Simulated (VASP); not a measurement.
# C (Im-3m) in VASP: notebook, part 2 of 2

VASP 6.6.1. The steps go on from the part before.

## Step 3: Electric field gradients, PBE (7.04 Å³/atom)

This run uses another cell than the first one, of 7.04 Å³/atom.

File INCAR:

```
SYSTEM = C
PREC = Accurate
ENCUT = 520
EDIFF = 1E-8
ISMEAR = -1
SIGMA = 0.03
LREAL = .False.
LASPH = .True.
NELM = 120
ALGO = Normal
ISIF = 2
LWAVE = .False.
LCHARG = .False.
GGA = PE
LEFG = .True.
NBANDS = 8
GGA_COMPAT = .False.
```

File KPOINTS:

```
Automatic mesh
0
Gamma
  16 16 16
  0 0 0
```

File POSCAR:

```
C
1.0
   -1.2073085558      1.2073085558      1.2073085558
    1.2073085558     -1.2073085558      1.2073085558
    1.2073085558      1.2073085558     -1.2073085558
C
1
Direct
    0.0000000000      0.0000000000      0.0000000000
```

Potentials or basis: VASP PAW PBE potentials, release 64 (C).

On the command line:

```sh
$ cat potpaw_PBE.64/C/POTCAR > POTCAR
$ mpirun -np 1 vasp_std > vasp.out
```

OUTCAR:

```text
SYSTEM = C
   PREC = Accurate
   ENCUT = 520
   EDIFF = 1E-8
   ISMEAR = -1
   LREAL = .False.
   LASPH = .True.
   NELM = 120
   ISIF = 2
   GGA = PE

 ion  position               nearest neighbor table
   1  0.000  0.000  0.000-

  LATTYP: Found a body centered cubic cell.
 ALAT       =     2.4146171116

  Lattice vectors:

 A1 = (  -1.2073085558,   1.2073085558,   1.2073085558)
 A2 = (   1.2073085558,  -1.2073085558,   1.2073085558)
 A3 = (   1.2073085558,   1.2073085558,  -1.2073085558)

Analysis of symmetry for initial positions (statically):
=====================================================================
 Subroutine PRICEL returns:
 Original cell was already a primitive cell.

 Routine SETGRP: Setting up the symmetry group for a
 body centered cubic supercell.

 Subroutine GETGRP returns: Found 48 space group operations
 (whereof 48 operations were pure point group operations)
 out of a pool of 48 trial point group operations.

The static configuration has the point symmetry O_h .

Analysis of symmetry for dynamics (positions and initial velocities):
=====================================================================
 Subroutine PRICEL returns:
 Original cell was already a primitive cell.

 Routine SETGRP: Setting up the symmetry group for a
 body centered cubic supercell.

 Subroutine GETGRP returns: Found 48 space group operations
 (whereof 48 operations were pure point group operations)
 out of a pool of 48 trial point group operations.

The dynamic configuration has the point symmetry O_h .

 Subroutine INISYM returns: Found 48 space group operations
 (whereof 48 operations are pure point group operations),
 and found     1 'primitive' translations

----------------------------------------------------------------------------------------

                                     Primitive cell

  volume of cell :       7.0391

  direct lattice vectors                    reciprocal lattice vectors
    -1.207308556  1.207308556  1.207308556     0.000000000  0.414144336  0.414144336
     1.207308556 -1.207308556  1.207308556     0.414144336  0.000000000  0.414144336
     1.207308556  1.207308556 -1.207308556     0.414144336  0.414144336  0.000000000

  length of vectors
     2.091119759  2.091119759  2.091119759     0.585688537  0.585688537  0.585688537

  position of ions in fractional coordinates (direct lattice)
     0.000000000  0.000000000  0.000000000

  ion indices of the primitive-cell ions
   primitive index   ion index
                 1           1

----------------------------------------------------------------------------------------

 KPOINTS: Automatic mesh

Automatic generation of k-mesh.
 Grid dimensions read from file:
 generate k-points for:   16   16   16

 Generating k-lattice:

[... 65 lines left out ...]
   IBRION =     -1    ionic relax: 0-MD 1-quasi-New 2-CG
   NFREE  =      0    steps in history (QN), initial steepest desc. (CG)
   ISIF   =      2    stress and relaxation
   ISYM   =      2    0-nonsym 1-usesym 2-fastsym
   POTIM  = 0.5000    time-step for ionic-motion
   TEBEG  =    0.0;   TEEND  =   0.0 temperature during run
   PSTRESS=    0.0 pullay stress
   NELECT =       4.0000    total number of electrons
   NUPDOWN=      -1.0000    fix difference up-down
   EMIN   =  10.00;   EMAX   =-10.00  energy-range for DOS
   EFERMI =   0.00;   METHOD = LEGACY
   ISMEAR =    -1;   SIGMA  =   0.03  broadening in eV -4-tet -1-fermi 0-gaus
   EFERMI_NEDOS =   21; number of points for ismear=-14 and -15
   IALGO  =     38    algorithm
   IMIX   =      4    mixing-type and parameters
     AMIX     =   0.40;   BMIX     =  1.00
     AMIX_MAG =   1.60;   BMIX_MAG =  1.00
  volume/ion in A,a.u.               =       7.04        47.50
  Fermi-wavevector in a.u.,A,eV,Ry     =   1.355990  2.562450 25.017161  1.838709
  Thomas-Fermi vector in A             =   2.483031
   LORBIT       =      0    0 simple, 1 ext, 2 COOP (PROOUT), +10 PAW based schemes
   GGA     = PE    functional components
   LHFCALC =     F    Hartree Fock is set to
   AEXX    =    0.0000 exact exchange contribution
   IVDW    =     0    specifies the selected vdW correction
   LEPSILON=     F    determine dielectric tensor
   LRPA    =     F    only Hartree local field effects (RPA)
 non-spin polarized calculation
  energy-cutoff  :      520.00
  volume of cell :        7.04
 maximum number of plane-waves:       202
   NGX =  7   NGY =  7   NGZ =  7

 number of electron       4.0000000 magnetization

 Free energy of the ion-electron system (eV)
  ---------------------------------------------------
  ext. energy  EPLUGINS =         0.00000000
  ---------------------------------------------------
  free energy    TOTEN  =        -4.85540846 eV

  energy without entropy =       -4.85338044  energy(sigma->0) =       -4.85439445

 E-fermi :   7.7924     XC(G=0): -12.8711

 val. band max:        7.7864478753   @ k =   0.5000   0.5000   0.5000
 cond. band min:       7.7954996775   @ k =  -0.3750   0.4375   0.2500
 fundamental gap:      0.0090518022
 Fermi energy:         7.7923750059

 k-point     1 :       0.0000    0.0000    0.0000
  band No.  band energies     occupation
      1     -11.1297      2.00000
      2      16.3880      0.00000
      3      16.3880      0.00000
      4      16.3880      0.00000
      5      40.2143      0.00000
      6      40.2143      0.00000
      7      40.2143      0.00000
      8      41.3608      0.00000
[... 243 lines left out ...]
 k-point    24 :       0.2500    0.1875    0.0000
  band No.  band energies     occupation
      1      -4.9650      2.00000
      2       6.8498      2.00000
      3       9.4808      0.00000
      4      14.1908      0.00000
      5      31.3484      0.00000
      6      32.1125      0.00000
      7      39.8226      0.00000
      8      43.2608      0.00000

 [... further k-points ...]

------------------------ aborting loop because EDIFF is reached ----------------------------------------

  FORCE on cell =-STRESS in cart. coord.  units (eV):
  Direction    XX          YY          ZZ          XY          YZ          ZX
  --------------------------------------------------------------------------------------
  -------------------------------------------------------------------------------------
  Total       -0.3884233     -0.3884233     -0.3884233     -0.0000000      0.0000000      0.0000000
  in kB      -88.4099352    -88.4099352    -88.4099352     -0.0000000      0.0000000      0.0000000
  external PRESSURE =     -88.4099352 kB  Pullay stress =       0.0000000 kB

 VOLUME and BASIS-vectors are now :
 -----------------------------------------------------------------------------
  energy-cutoff  :      520.00
  volume of cell :        7.04
      direct lattice vectors                 reciprocal lattice vectors
    -1.207308556  1.207308556  1.207308556     0.000000000  0.414144336  0.414144336
     1.207308556 -1.207308556  1.207308556     0.414144336  0.000000000  0.414144336
     1.207308556  1.207308556 -1.207308556     0.414144336  0.414144336  0.000000000

 POSITION                                       TOTAL-FORCE (eV/Angst)
 -----------------------------------------------------------------------------------
      0.00000      0.00000      0.00000         0.000000     -0.000000      0.000000
 -----------------------------------------------------------------------------------
    total drift:                                0.000000      0.000000      0.000000

  FREE ENERGIE OF THE ION-ELECTRON SYSTEM (eV)
  ---------------------------------------------------
  free  energy   TOTEN  =        -4.8554084564 eV

  energy  without entropy=       -4.8533804350  energy(sigma->0) =       -4.85439445

 Electric field gradients (V/A^2)
---------------------------------------------------------------------
 ion       V_xx      V_yy      V_zz      V_xy      V_xz      V_yz
---------------------------------------------------------------------
   1       0.000    -0.000    -0.000     0.000     0.000     0.000
---------------------------------------------------------------------

 Electric field gradients after diagonalization (V/A^2)
 (convention: |V_zz| > |V_xx| > |V_yy|)
----------------------------------------------------------------------
 ion       V_xx      V_yy      V_zz     asymmetry (V_yy - V_xx)/ V_zz
----------------------------------------------------------------------
   1      -0.000    -0.000     0.000       0.000
----------------------------------------------------------------------

           NMR quadrupolar parameters

 Cq : quadrupolar parameter    Cq=e*Q*V_zz/h
 eta: asymmetry parameters     (V_yy - V_xx)/ V_zz
 Q  : nuclear electric quadrupole moment in mb (millibarn)
----------------------------------------------------------------------
 ion       Cq(MHz)       eta       Q (mb)
----------------------------------------------------------------------
   1       0.000       0.000       1.000
----------------------------------------------------------------------
```

OSZICAR:

```text
N       E                     dE             d eps       ncg     rms          rms(c)
DAV:   1    -0.328678168371E+01   -0.32868E+01   -0.24904E+03  2552   0.490E+02
DAV:   2    -0.484749044184E+01   -0.15607E+01   -0.14395E+01  3144   0.276E+01
DAV:   3    -0.485254082828E+01   -0.50504E-02   -0.50465E-02  2528   0.166E+00
DAV:   4    -0.485254186150E+01   -0.10332E-05   -0.10322E-05  3304   0.240E-02
DAV:   5    -0.485254186149E+01    0.17280E-10   -0.78692E-10  2608   0.117E-04    0.893E-01
DAV:   6    -0.485407166163E+01   -0.15298E-02   -0.10968E-03  2656   0.209E-01    0.520E-01
DAV:   7    -0.485538620808E+01   -0.13145E-02   -0.19878E-03  2712   0.291E-01    0.381E-02
DAV:   8    -0.485540864261E+01   -0.22435E-04   -0.43866E-05  2760   0.498E-02    0.484E-03
DAV:   9    -0.485540856091E+01    0.81706E-07   -0.18466E-07  2632   0.380E-03    0.337E-03
DAV:  10    -0.485540846346E+01    0.97447E-07   -0.18821E-08  2936   0.120E-03    0.198E-04
DAV:  11    -0.485540845636E+01    0.70942E-08   -0.17032E-10  1312   0.102E-04
   1 F= -.48554085E+01 E0= -.48543944E+01  d E =-.202802E-02
```

stdout:

```text
POSCAR found type information on POSCAR C
 POSCAR found :  1 types and       1 ions
 scaLAPACK will be used
 LDA part: xc-table for (Slater+PW92), standard interpolation
 POSCAR, INCAR and KPOINTS ok, starting setup
 FFT: planning ... GRIDC
 FFT: planning ... GRID_SOFT
 FFT: planning ... GRID
 WAVECAR not read
 entering main loop
ion   1
```

Wall time 5 s (1 thread of Intel Xeon 8259CL, shared host); peak memory 0.11 GiB.

Results:

| Item | Value |
| --- | --- |
| Free energy | -4.8554 eV |
| Pressure | -8.8 GPa |
| Band gap on the k mesh | zero (bands 2 and 3 overlap by 13.15 eV) |
| Largest electric field gradient by atom | zero within the noise of the run |

Levels at points of the mesh, in eV from the Fermi level:
```
           k point  band 1  band 2  band 3  band 4  band 5  band 6  band 7
(0.00, 0.00, 0.00)  -18.92    8.60    8.60    8.60   32.42   32.42   32.42
(0.50, 0.00, 0.00)   -8.50   -8.35    4.22    7.31   20.97   22.40   33.88
(0.50, 0.50, 0.50)   -1.43   -1.43   -1.43   -0.01   11.96   11.96   42.05
```

Caveat: the cell stands under tension.

## Step 4: Electric field gradients, PBE (7.04 Å³/atom)

This run uses another cell than the first one, of 7.04 Å³/atom.

File INCAR:

```
PREC     = Accurate       # precision mode
ENCUT    = 520            # plane-wave cutoff, eV
EDIFF    = 1E-8           # SCF threshold, eV
ISMEAR   = -1             # smearing method
SIGMA    = 0.03           # smearing width, eV
LREAL    = F              # projectors in reciprocal space
LASPH    = T              # aspherical terms in the spheres
NELM     = 120            # most SCF steps
ALGO     = Normal         # electronic algorithm
ISIF     = 2              # what is computed and relaxed
LWAVE    = F              # write WAVECAR
LCHARG   = F              # write CHGCAR
GGA      = PE             # functional
LEFG     = T            
NBANDS   = 8              # bands
GGA_COMPAT= F
```

File KPOINTS:

```
regular mesh
0
Gamma
  16 16 16
```

POSCAR is that of step 3.

Potentials or basis: VASP PAW PBE potentials, release 64 (C).

On the command line:

```sh
$ cat potpaw_PBE.64/C/POTCAR > POTCAR
$ mpirun -np 1 vasp_std > vasp.out
```

OUTCAR:

```text
PREC = Accurate
   ENCUT = 520
   EDIFF = 1E-8
   ISMEAR = -1
   LREAL = F
   LASPH = T
   NELM = 120
   ISIF = 2
   GGA = PE

 ion  position               nearest neighbor table
   1  0.000  0.000  0.000-

  LATTYP: Found a body centered cubic cell.
 ALAT       =     2.4146171116

  Lattice vectors:

 A1 = (  -1.2073085558,   1.2073085558,   1.2073085558)
 A2 = (   1.2073085558,  -1.2073085558,   1.2073085558)
[... 469 lines left out ...]
    total drift:                                0.000000      0.000000      0.000000

  FREE ENERGIE OF THE ION-ELECTRON SYSTEM (eV)
  ---------------------------------------------------
  free  energy   TOTEN  =        -4.8554084564 eV

  energy  without entropy=       -4.8533804350  energy(sigma->0) =       -4.85439445

 Electric field gradients (V/A^2)
---------------------------------------------------------------------
 ion       V_xx      V_yy      V_zz      V_xy      V_xz      V_yz
---------------------------------------------------------------------
   1       0.000    -0.000    -0.000     0.000     0.000     0.000
---------------------------------------------------------------------

 Electric field gradients after diagonalization (V/A^2)
 (convention: |V_zz| > |V_xx| > |V_yy|)
----------------------------------------------------------------------
 ion       V_xx      V_yy      V_zz     asymmetry (V_yy - V_xx)/ V_zz
----------------------------------------------------------------------
   1      -0.000    -0.000     0.000       0.000
----------------------------------------------------------------------

           NMR quadrupolar parameters

 Cq : quadrupolar parameter    Cq=e*Q*V_zz/h
 eta: asymmetry parameters     (V_yy - V_xx)/ V_zz
 Q  : nuclear electric quadrupole moment in mb (millibarn)
----------------------------------------------------------------------
 ion       Cq(MHz)       eta       Q (mb)
----------------------------------------------------------------------
   1       0.000       0.000       1.000
----------------------------------------------------------------------
```

OSZICAR:

```text
N       E                     dE             d eps       ncg     rms          rms(c)
DAV:   1    -0.328678168371E+01   -0.32868E+01   -0.24904E+03  2552   0.490E+02
DAV:   2    -0.484749044184E+01   -0.15607E+01   -0.14395E+01  3144   0.276E+01
DAV:   3    -0.485254082828E+01   -0.50504E-02   -0.50465E-02  2528   0.166E+00
DAV:   4    -0.485254186150E+01   -0.10332E-05   -0.10322E-05  3304   0.240E-02
DAV:   5    -0.485254186149E+01    0.17280E-10   -0.78692E-10  2608   0.117E-04    0.893E-01
DAV:   6    -0.485407166163E+01   -0.15298E-02   -0.10968E-03  2656   0.209E-01    0.520E-01
DAV:   7    -0.485538620808E+01   -0.13145E-02   -0.19878E-03  2712   0.291E-01    0.381E-02
DAV:   8    -0.485540864261E+01   -0.22435E-04   -0.43866E-05  2760   0.498E-02    0.484E-03
DAV:   9    -0.485540856091E+01    0.81706E-07   -0.18466E-07  2632   0.380E-03    0.337E-03
DAV:  10    -0.485540846346E+01    0.97447E-07   -0.18821E-08  2936   0.120E-03    0.198E-04
DAV:  11    -0.485540845636E+01    0.70942E-08   -0.17032E-10  1312   0.102E-04
   1 F= -.48554085E+01 E0= -.48543944E+01  d E =-.202802E-02
```

Wall time 5 s (1 thread of Intel Xeon 8259CL, shared host); peak memory 0.11 GiB.

Results:

| Item | Value |
| --- | --- |
| Free energy | -4.8554 eV |
| Pressure | -8.8 GPa |
| Band gap on the k mesh | zero (bands 2 and 3 overlap by 13.15 eV) |
| Largest electric field gradient by atom | zero within the noise of the run |

Caveat: the cell stands under tension.
